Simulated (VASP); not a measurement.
# BaZrO3 (Pm-3m) in VASP: further runs

BaZrO3 is run at these levels: r2SCAN, PBE; tasks: single point.

Everything below comes from runs of VASP 6.6.1. Logs are shortened: lines on timing, memory, paths and dates and some standing lists are left out, and cuts for length are marked.

## (1) The cell of the first run

It takes space group Pm-3m (No. 221, cubic). The conventional cell has a = 4.163 Å, b = 4.163 Å, c = 4.163 Å, α = 90.00°, β = 90.00°, γ = 90.00°. Within 3.9 Å of Ba (site symmetry m-3m) lie 12 O at 2.94 Å and 8 Zr at 3.61 Å. Zr (site symmetry m-3m) has 6 O at 2.08 Å within 2.8 Å. Within 2.8 Å of O (site symmetry 4/mmm) lie 2 Zr at 2.08 Å.

## (2) Single point, r2SCAN (14.43 Å³/atom)

The input, POSCAR:

```
BaZrO3
1.0
    4.1628739337      0.0000000000      0.0000000000
    0.0000000000      4.1628739337      0.0000000000
    0.0000000000      0.0000000000      4.1628739337
Ba Zr O
1 1 3
Direct
    0.0000000000      0.0000000000      0.0000000000
    0.5000000000      0.5000000000      0.5000000000
    0.5000000000      0.5000000000      0.0000000000
    0.5000000000      0.0000000000      0.5000000000
    0.0000000000      0.5000000000      0.5000000000
```

The input, INCAR.step1:

```
PREC = Accurate
ENCUT = 1480
ISMEAR = 0
SIGMA = 0.01
LREAL = False
LASPH = True
NELM = 120
NBANDS = 28
GGA = PE
ALGO = Normal
EDIFF = 1E-5
LWAVE = True
LCHARG = False
GGA_COMPAT = False
```

The input, INCAR.step2:

```
PREC = Accurate
ENCUT = 1480
EDIFF = 1E-6
ISMEAR = 0
SIGMA = 0.01
LREAL = False
LASPH = True
NELM = 120
ALGO = Normal
ISIF = 2
LWAVE = False
LCHARG = True
METAGGA = R2SCAN
LMIXTAU = True
LELF = True
LVHAR = True
NBANDS = 28
ISTART = 1
GGA_COMPAT = False
```

The input, KPOINTS:

```
regular mesh
0
Gamma
  6 6 6
```

Potentials or basis: VASP PAW PBE potentials, release 64 (Ba_sv, Zr_sv, O_h).

Run with:

```
> cat potpaw_PBE.64/Ba_sv/POTCAR potpaw_PBE.64/Zr_sv/POTCAR potpaw_PBE.64/O_h/POTCAR > POTCAR
> cp INCAR.step1 INCAR
> mpirun -np 1 vasp_std > vasp.out
> cp INCAR.step2 INCAR
> mpirun -np 1 vasp_std > vasp.out
```

OUTCAR:

```text
PREC = Accurate
   ENCUT = 1480
   EDIFF = 1E-6
   ISMEAR = 0
   LREAL = False
   LASPH = True
   NELM = 120
   ISIF = 2
   METAGGA = R2SCAN
   ISTART = 1

 ion  position               nearest neighbor table
   1  0.000  0.000  0.000-   3 2.94   4 2.94   5 2.94   4 2.94   5 2.94   3 2.94   5 2.94   5 2.94
                             3 2.94   4 2.94   4 2.94   3 2.94   2 3.61   2 3.61   2 3.61   2 3.61
   2  0.500  0.500  0.500-   3 2.08   4 2.08   5 2.08   3 2.08   4 2.08   5 2.08   1 3.61   1 3.61
                             1 3.61   1 3.61   1 3.61   1 3.61   1 3.61   1 3.61
   3  0.500  0.500  0.000-   2 2.08   2 2.08   1 2.94   1 2.94   1 2.94   1 2.94
   4  0.500  0.000  0.500-   2 2.08   2 2.08   1 2.94   1 2.94   1 2.94   1 2.94
   5  0.000  0.500  0.500-   2 2.08   2 2.08   1 2.94   1 2.94   1 2.94   1 2.94

  LATTYP: Found a simple cubic cell.
 ALAT       =     4.1628739337

  Lattice vectors:

 A1 = (   4.1628739337,   0.0000000000,   0.0000000000)
 A2 = (   0.0000000000,   4.1628739337,   0.0000000000)
 A3 = (   0.0000000000,   0.0000000000,   4.1628739337)

Analysis of symmetry for initial positions (statically):
=====================================================================
 Subroutine PRICEL returns:
 Original cell was already a primitive cell.

 Routine SETGRP: Setting up the symmetry group for a
 simple cubic supercell.

 Subroutine GETGRP returns: Found 48 space group operations
 (whereof 48 operations were pure point group operations)
 out of a pool of 48 trial point group operations.

The static configuration has the point symmetry O_h .

Analysis of symmetry for dynamics (positions and initial velocities):
=====================================================================
 Subroutine PRICEL returns:
 Original cell was already a primitive cell.

 Routine SETGRP: Setting up the symmetry group for a
 simple cubic supercell.

 Subroutine GETGRP returns: Found 48 space group operations
 (whereof 48 operations were pure point group operations)
 out of a pool of 48 trial point group operations.

The dynamic configuration has the point symmetry O_h .

 Subroutine INISYM returns: Found 48 space group operations
 (whereof 48 operations are pure point group operations),
 and found     1 'primitive' translations

----------------------------------------------------------------------------------------

                                     Primitive cell

  volume of cell :      72.1406

  direct lattice vectors                    reciprocal lattice vectors
     4.162873934  0.000000000  0.000000000     0.240218660  0.000000000  0.000000000
     0.000000000  4.162873934  0.000000000     0.000000000  0.240218660  0.000000000
     0.000000000  0.000000000  4.162873934     0.000000000  0.000000000  0.240218660

  length of vectors
     4.162873934  4.162873934  4.162873934     0.240218660  0.240218660  0.240218660

  position of ions in fractional coordinates (direct lattice)
     0.000000000  0.000000000  0.000000000
     0.500000000  0.500000000  0.500000000
     0.500000000  0.500000000  0.000000000
     0.500000000  0.000000000  0.500000000
     0.000000000  0.500000000  0.500000000

  ion indices of the primitive-cell ions
   primitive index   ion index
                 1           1
                 2           2
                 3           3
                 4           4
                 5           5

----------------------------------------------------------------------------------------

 KPOINTS: regular mesh

Automatic generation of k-mesh.
 Grid dimensions read from file:
 generate k-points for:    6    6    6

 Generating k-lattice:

  Cartesian coordinates                     Fractional coordinates (reciprocal lattice)
     0.040036443  0.000000000  0.000000000     0.166666667  0.000000000  0.000000000
     0.000000000  0.040036443  0.000000000     0.000000000  0.166666667  0.000000000
     0.000000000  0.000000000  0.040036443     0.000000000  0.000000000  0.166666667

  Length of vectors
     0.040036443  0.040036443  0.040036443

  Shift w.r.t. Gamma in fractional coordinates (k-lattice)
     0.000000000  0.000000000  0.000000000

 Subroutine IBZKPT returns following result:
 ===========================================

 Found     20 irreducible k-points:

 Following reciprocal coordinates:
            Coordinates               Weight
  0.000000  0.000000  0.000000      1.000000
  0.166667  0.000000  0.000000      6.000000
  0.333333  0.000000  0.000000      6.000000
  0.500000  0.000000  0.000000      3.000000
  0.166667  0.166667  0.000000     12.000000
  0.333333  0.166667  0.000000     24.000000
[... 12 lines left out ...]
  0.500000  0.500000  0.333333      6.000000
  0.500000  0.500000  0.500000      1.000000
   k-points           NKPTS =     20   k-points in BZ     NKDIM =     20   number of bands    NBANDS=     28
   number of dos      NEDOS =    301   number of ions     NIONS =      5
   total plane-waves  NPLWV = 157464
   dimension x,y,z NGX =    54 NGY =   54 NGZ =   54
   dimension x,y,z NGXF=   108 NGYF=  108 NGZF=  108
   ions per type =               1   1   3
   NGX,Y,Z   is equivalent  to a cutoff of  21.57, 21.57, 21.57 a.u.
   NGXF,Y,Z  is equivalent  to a cutoff of  43.13, 43.13, 43.13 a.u.
 SYSTEM =  unknown system
   PREC   = accura    normal or accurate (medium, high low for compatibility)
   ISTART =      1    job   : 0-new  1-cont  2-samecut
   ICHARG =      0    charge: 1-file 2-atom 10-const
   ISPIN  =      1    spin polarized calculation?
   LNONCOLLINEAR =      F non collinear calculations
   LSORBIT =      F    spin-orbit coupling
   LASPH  =      T    aspherical Exc in radial PAW
   ENCUT  = 1480.0 eV 108.78 Ry   10.43 a.u.  13.06 13.06 13.06*2*pi/ulx,y,z
   NELM   =    120;   NELMIN=  2; NELMDL=  0     # of ELM steps
   EDIFF  = 0.1E-05   stopping-criterion for ELM
   LREAL  =      F    real-space projection
   EDIFFG = 0.1E-04   stopping-criterion for IOM
   NSW    =      0    number of steps for IOM
   IBRION =     -1    ionic relax: 0-MD 1-quasi-New 2-CG
   NFREE  =      0    steps in history (QN), initial steepest desc. (CG)
   ISIF   =      2    stress and relaxation
   ISYM   =      2    0-nonsym 1-usesym 2-fastsym
   POTIM  = 0.5000    time-step for ionic-motion
   TEBEG  =    0.0;   TEEND  =   0.0 temperature during run
   PSTRESS=    0.0 pullay stress
   NELECT =      40.0000    total number of electrons
   NUPDOWN=      -1.0000    fix difference up-down
   EMIN   =  10.00;   EMAX   =-10.00  energy-range for DOS
   EFERMI =   0.00;   METHOD = LEGACY
   ISMEAR =     0;   SIGMA  =   0.01  broadening in eV -4-tet -1-fermi 0-gaus
   EFERMI_NEDOS =   21; number of points for ismear=-14 and -15
   IALGO  =     38    algorithm
   IMIX   =      4    mixing-type and parameters
     AMIX     =   0.40;   BMIX     =  1.00
     AMIX_MAG =   1.60;   BMIX_MAG =  1.00
  volume/ion in A,a.u.               =      14.43        97.37
  Fermi-wavevector in a.u.,A,eV,Ry     =   1.344936  2.541560 24.610931  1.808852
  Thomas-Fermi vector in A             =   2.472889
   LORBIT       =      0    0 simple, 1 ext, 2 COOP (PROOUT), +10 PAW based schemes
   METAGGA = R2SCAN    functional components
   LHFCALC =     F    Hartree Fock is set to
   AEXX    =    0.0000 exact exchange contribution
   IVDW    =     0    specifies the selected vdW correction
   LEPSILON=     F    determine dielectric tensor
   LRPA    =     F    only Hartree local field effects (RPA)
 non-spin polarized calculation
 Gauss-broadening in eV      SIGMA  =   0.01
  energy-cutoff  :     1480.00
  volume of cell :       72.14
 maximum number of plane-waves:      9358
 NGX is ok and might be reduce to    54
   NGX = 27   NGY = 27   NGZ = 27

 number of electron      39.9999998 magnetization

 Free energy of the ion-electron system (eV)
  ---------------------------------------------------
  ext. energy  EPLUGINS =         0.00000000
  ---------------------------------------------------
  free energy    TOTEN  =       -85.09076973 eV

  energy without entropy =      -85.09076973  energy(sigma->0) =      -85.09076973

 E-fermi :   4.0998     XC(G=0): -11.5058

 val. band max:        3.9429349959   @ k =   0.5000   0.5000   0.5000
 cond. band min:       7.7079566326   @ k =   0.0000   0.0000   0.0000
 fundamental gap:      3.7650216367
 Fermi energy:         4.0997991313

 k-point     1 :       0.0000    0.0000    0.0000
  band No.  band energies     occupation
      1     -44.4247      2.00000
      2     -21.9868      2.00000
      3     -21.8972      2.00000
      4     -21.8972      2.00000
      5     -21.8972      2.00000
      6     -13.4266      2.00000
[... 20 lines left out ...]
     27      12.1575      0.00000
     28      12.1575      0.00000

 k-point     2 :       0.1667    0.0000    0.0000
  band No.  band energies     occupation
      1     -44.4237      2.00000
      2     -22.1074      2.00000
      3     -21.8952      2.00000
      4     -21.8952      2.00000
      5     -21.8402      2.00000
      6     -13.4412      2.00000
[... 20 lines left out ...]
     27      12.1597      0.00000
     28      12.8912      0.00000

 k-point     3 :       0.3333    0.0000    0.0000
  band No.  band energies     occupation
      1     -44.4215      2.00000
      2     -22.2801      2.00000
      3     -21.8912      2.00000
      4     -21.8912      2.00000
      5     -21.7865      2.00000
      6     -13.5576      2.00000
[... 20 lines left out ...]
     27      12.2874      0.00000
     28      12.8389      0.00000

 k-point     4 :       0.5000    0.0000    0.0000
  band No.  band energies     occupation
      1     -44.4205      2.00000
      2     -22.3571      2.00000
      3     -21.8892      2.00000
      4     -21.8892      2.00000
      5     -21.7653      2.00000
      6     -13.6204      2.00000
[... 454 lines left out ...]
     27      12.9346      0.00000
     28      13.6400      0.00000

 k-point    19 :       0.5000    0.5000    0.3333
  band No.  band energies     occupation
      1     -44.4131      2.00000
      2     -22.1990      2.00000
      3     -22.1990      2.00000
      4     -22.1216      2.00000
      5     -21.8463      2.00000
      6     -12.4406      2.00000
[... 20 lines left out ...]
     27      13.2052      0.00000
     28      13.9620      0.00000

 k-point    20 :       0.5000    0.5000    0.5000
  band No.  band energies     occupation
      1     -44.4121      2.00000
      2     -22.1962      2.00000
      3     -22.1962      2.00000
      4     -22.1962      2.00000
      5     -21.8361      2.00000
      6     -12.1246      2.00000
[... 20 lines left out ...]
     27      13.8328      0.00000
     28      13.8328      0.00000

------------------------ aborting loop because EDIFF is reached ----------------------------------------

  FORCE on cell =-STRESS in cart. coord.  units (eV):
  Direction    XX          YY          ZZ          XY          YZ          ZX
  --------------------------------------------------------------------------------------
  -------------------------------------------------------------------------------------
  Total        2.8404684      2.8404684      2.8404684      0.0000000      0.0000000     -0.0000000
  in kB       63.0842235     63.0842235     63.0842235      0.0000000      0.0000000     -0.0000000
  external PRESSURE =      63.0842235 kB  Pullay stress =       0.0000000 kB

 VOLUME and BASIS-vectors are now :
 -----------------------------------------------------------------------------
  energy-cutoff  :     1480.00
  volume of cell :       72.14
      direct lattice vectors                 reciprocal lattice vectors
     4.162873934  0.000000000  0.000000000     0.240218660  0.000000000  0.000000000
     0.000000000  4.162873934  0.000000000     0.000000000  0.240218660  0.000000000
     0.000000000  0.000000000  4.162873934     0.000000000  0.000000000  0.240218660

 POSITION                                       TOTAL-FORCE (eV/Angst)
 -----------------------------------------------------------------------------------
      0.00000      0.00000      0.00000         0.000000      0.000000      0.000000
      2.08144      2.08144      2.08144         0.000000      0.000000      0.000000
      2.08144      2.08144      0.00000         0.000000      0.000000      0.000000
      2.08144      0.00000      2.08144         0.000000      0.000000      0.000000
      0.00000      2.08144      2.08144         0.000000      0.000000      0.000000
 -----------------------------------------------------------------------------------
    total drift:                                0.000000      0.000000      0.000000

  FREE ENERGIE OF THE ION-ELECTRON SYSTEM (eV)
  ---------------------------------------------------
  free  energy   TOTEN  =       -85.0907697274 eV

  energy  without entropy=      -85.0907697274  energy(sigma->0) =      -85.09076973
```

It took 12 min on 1 thread of AMD EPYC 7R13 (Zen 3), shared host; peak memory 0.54 GiB.

Results:

```
Free energy            : -85.0908 eV
Pressure               : 6.3 GPa
Band gap on the k mesh : 3.77 eV (least direct gap 3.98 eV)
```

Caveat: the cell stands under pressure; the PAW data sets were made with another functional, which shifts forces and pressure a little; spin-orbit coupling is left out, which moves the levels of the heavy elements.

## (3) Single point, PBE (14.20 Å³/atom)

This run uses another cell than the first one, of 14.20 Å³/atom.

The input, INCAR:

```
PREC = Accurate
ENCUT = 1340
EDIFF = 1E-6
ISMEAR = 0
SIGMA = 0.01
LREAL = False
LASPH = True
NELM = 120
ALGO = Normal
ISIF = 2
LWAVE = False
LCHARG = False
GGA = PE
NBANDS = 28
GGA_COMPAT = False
```

The input, KPOINTS:

```
Automatic mesh
0
Gamma
  6 6 6
```

Changes to POSCAR since step 2:

```diff
@@ -2,5 +2,5 @@
 1.0
-    4.1628739337      0.0000000000      0.0000000000
-    0.0000000000      4.1628739337      0.0000000000
-    0.0000000000      0.0000000000      4.1628739337
+    4.1409632885      0.0000000000      0.0000000000
+    0.0000000000      4.1409632885      0.0000000000
+    0.0000000000      0.0000000000      4.1409632885
 Ba Zr O
```

Potentials or basis: VASP PAW PBE potentials, release 64 (Ba_sv, Zr_sv, O_h).

Run with:

```
> cat potpaw_PBE.64/Ba_sv/POTCAR potpaw_PBE.64/Zr_sv/POTCAR potpaw_PBE.64/O_h/POTCAR > POTCAR
> mpirun -np 1 vasp_std > vasp.out
```

OUTCAR:

```text
PREC = Accurate
   ENCUT = 1340
   EDIFF = 1E-6
   ISMEAR = 0
   LREAL = False
   LASPH = True
   NELM = 120
   ISIF = 2
   GGA = PE

 ion  position               nearest neighbor table
   1  0.000  0.000  0.000-   3 2.93   4 2.93   5 2.93   4 2.93   5 2.93   3 2.93   5 2.93   5 2.93
                             3 2.93   4 2.93   4 2.93   3 2.93   2 3.59   2 3.59   2 3.59   2 3.59
   2  0.500  0.500  0.500-   3 2.07   4 2.07   5 2.07   3 2.07   4 2.07   5 2.07   1 3.59   1 3.59
                             1 3.59   1 3.59   1 3.59   1 3.59   1 3.59   1 3.59
   3  0.500  0.500  0.000-   2 2.07   2 2.07   1 2.93   1 2.93   1 2.93   1 2.93
   4  0.500  0.000  0.500-   2 2.07   2 2.07   1 2.93   1 2.93   1 2.93   1 2.93
   5  0.000  0.500  0.500-   2 2.07   2 2.07   1 2.93   1 2.93   1 2.93   1 2.93

  LATTYP: Found a simple cubic cell.
 ALAT       =     4.1409632885

  Lattice vectors:

 A1 = (   4.1409632885,   0.0000000000,   0.0000000000)
 A2 = (   0.0000000000,   4.1409632885,   0.0000000000)
 A3 = (   0.0000000000,   0.0000000000,   4.1409632885)

Analysis of symmetry for initial positions (statically):
=====================================================================
 Subroutine PRICEL returns:
[... 176 lines left out ...]
 cond. band min:       7.6454428543   @ k =   0.0000   0.0000   0.0000
 fundamental gap:      3.2720803510
 Fermi energy:         4.4442167059

 k-point     1 :       0.0000    0.0000    0.0000
  band No.  band energies     occupation
      1     -42.4150      2.00000
      2     -20.8297      2.00000
      3     -20.6286      2.00000
      4     -20.6286      2.00000
      5     -20.6286      2.00000
      6     -12.0531      2.00000
[... 609 lines left out ...]
     27      13.7624      0.00000
     28      13.7624      0.00000

------------------------ aborting loop because EDIFF is reached ----------------------------------------

  FORCE on cell =-STRESS in cart. coord.  units (eV):
  Direction    XX          YY          ZZ          XY          YZ          ZX
  --------------------------------------------------------------------------------------
  -------------------------------------------------------------------------------------
  Total        5.1740853      5.1740853      5.1740853      0.0000000     -0.0000000      0.0000000
  in kB      116.7454671    116.7454671    116.7454671      0.0000000     -0.0000000      0.0000000
  external PRESSURE =     116.7454671 kB  Pullay stress =       0.0000000 kB

 VOLUME and BASIS-vectors are now :
 -----------------------------------------------------------------------------
  energy-cutoff  :     1340.00
  volume of cell :       71.01
      direct lattice vectors                 reciprocal lattice vectors
     4.140963289  0.000000000  0.000000000     0.241489704  0.000000000  0.000000000
     0.000000000  4.140963289  0.000000000     0.000000000  0.241489704  0.000000000
     0.000000000  0.000000000  4.140963289     0.000000000  0.000000000  0.241489704

 POSITION                                       TOTAL-FORCE (eV/Angst)
 -----------------------------------------------------------------------------------
      0.00000      0.00000      0.00000         0.000000      0.000000      0.000000
      2.07048      2.07048      2.07048         0.000000      0.000000      0.000000
      2.07048      2.07048      0.00000         0.000000      0.000000      0.000000
      2.07048      0.00000      2.07048         0.000000      0.000000      0.000000
      0.00000      2.07048      2.07048         0.000000      0.000000      0.000000
 -----------------------------------------------------------------------------------
    total drift:                                0.000000     -0.000000      0.000000

  FREE ENERGIE OF THE ION-ELECTRON SYSTEM (eV)
  ---------------------------------------------------
  free  energy   TOTEN  =       -41.5734078612 eV

  energy  without entropy=      -41.5734078612  energy(sigma->0) =      -41.57340786
```

It took 2.1 min on 1 thread of AMD EPYC 7R13 (Zen 3), shared host; peak memory 0.42 GiB.

Results:

```
Free energy            : -41.5734 eV
Pressure               : 11.7 GPa
Band gap on the k mesh : 3.27 eV (least direct gap 3.45 eV)
```

Levels at points of the mesh, in eV from the valence-band top:
```tsv
k point	band 18	band 19	band 20	band 21	band 22	band 23
(0.00, 0.00, 0.00)	-0.18	-0.18	-0.18	3.27	3.27	3.27
(0.50, 0.00, 0.00)	-1.78	-0.39	-0.39	3.76	5.96	5.96
(0.50, 0.50, 0.00)	-0.92	-0.69	-0.08	5.92	5.92	6.67
(0.50, 0.50, 0.50)	0.00	0.00	0.00	6.13	6.13	6.13
```

Caveat: the cell stands under pressure; spin-orbit coupling is left out, which moves the levels of the heavy elements. A k mesh can miss the band edges.
